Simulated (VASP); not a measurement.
Wanted: the native input for a VASP 6.6.1 run.

| Quantity | Value |
| --- | --- |
| Task | single point |
| Functional | PBE |
| Potentials or basis | VASP PAW PBE potentials, release 64 (Au, Zn) |
| Cutoff | 400 eV |
| k mesh | 4 × 4 × 4 |
| Occupations | methfessel-paxton, width 0.15 eV |
| Spin | no spin polarisation |
| Dipole correction | no |
| Further INCAR settings | ALGO = Normal; EDIFF = 1e-06; NBANDS = 31 |

The structure of ZnAu lies in POSCAR:

```
ZnAu
1.0
    3.6827500000     -0.1292510000      0.0934160000
    0.6530870000      4.2534390000      0.3828300000
   -0.2840260000      0.7170240000      4.3460320000
Au Zn
2 2
Direct
    0.9565565575      0.8543618182      0.6324711778
    0.9011548881      0.3756436449      0.1500184671
    0.4963261553      0.4307049829      0.6057402263
    0.4807909577      0.9260817437      0.0750665338
```

These files were run (other wordings do the same):

INCAR

```
SYSTEM = ZnAu
  PREC = Accurate
  ENCUT = 400
  EDIFF = 1E-6
  ISMEAR = 1
  SIGMA = 0.15
  LREAL = .False.
  LASPH = .True.
  NELM = 120
  ALGO = Normal
  ISIF = 2
  LWAVE = .False.
  LCHARG = .False.
  GGA = PE
  NBANDS = 31
  GGA_COMPAT = .False.
```

KPOINTS

```
Automatic mesh
0
Gamma
  4 4 4
  0 0 0
```

Potentials or basis: VASP PAW PBE potentials, release 64 (Au, Zn).

Command:

```console
$ cat potpaw_PBE.64/Au/POTCAR potpaw_PBE.64/Zn/POTCAR > POTCAR
$ mpirun -np 1 vasp_std > vasp.out
```

It gave:

The pressure is 3.9 GPa and the largest force is 0.607 eV/Å. The band gap on the k mesh is zero (bands 23 and 24 overlap by 2.77 eV).

Caveat: the k points lie up to 0.43 Å⁻¹ apart, too coarse for converged energies and pressures of a metal; spin-orbit coupling is left out, which moves the levels of the heavy elements.

Wall time 38 s on 1 thread of Intel(R) Xeon(R) Processor (Emerald Rapids) (shared host), peak memory 0.18 GiB.
